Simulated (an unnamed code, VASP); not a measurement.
**AgBr: VASP beside the unnamed code**

```
Ag Br
1.0
     0.02886    2.90048    2.90048
     2.90048    0.02886    2.90048
     2.90048    2.90048    0.02886
Ag Br
1 1
Direct
  0.50000 0.50000 0.50000
  0.00000 0.00000 0.00000
```

Change from the starting cell: equal xy, yz and zx shear strains of +1 %, crystal datasets.

Alike in both runs: task electric field gradients; functional PBEsol; k mesh 7 × 7 × 7; occupations fermi-dirac, width 0.02 eV; no spin polarisation.

```csv
,VASP,unnamed code
version,VASP 6.6.1,unnamed code
potentials or method,"VASP PAW PBE potentials, release 64 (Ag, Br), cutoff 400 eV","all-electron PAW with datasets made for the crystal, scalar-relativistic"
```

```tsv
	VASP	unnamed code	unnamed code less VASP
pressure (GPa)	-2.5	-2.3	+0.22
traceless stress, the component that is largest in VASP (GPa)	-0.08	-0.08	0.000
size of Vzz on the site where it differs most (V/Å²)	9.8	10.1	+0.30
```

VASP's potentials were made for PBE, not for PBEsol. The unnamed code ran all-electron here, and VASP with PAW potentials.

Time and hardware:

- unnamed code: 4.4 s of wall time on 1 thread of an Arm Neoverse V2, started by `dft run input.yaml --threads 1 --pin off --max-ram 3072MiB --backend cpu --events-out ev --progress --plain --runs-dir out`.

Each run was timed once on a host shared with other jobs, which can slow it. A time includes anything else that the run computed. The unnamed code was a development build.
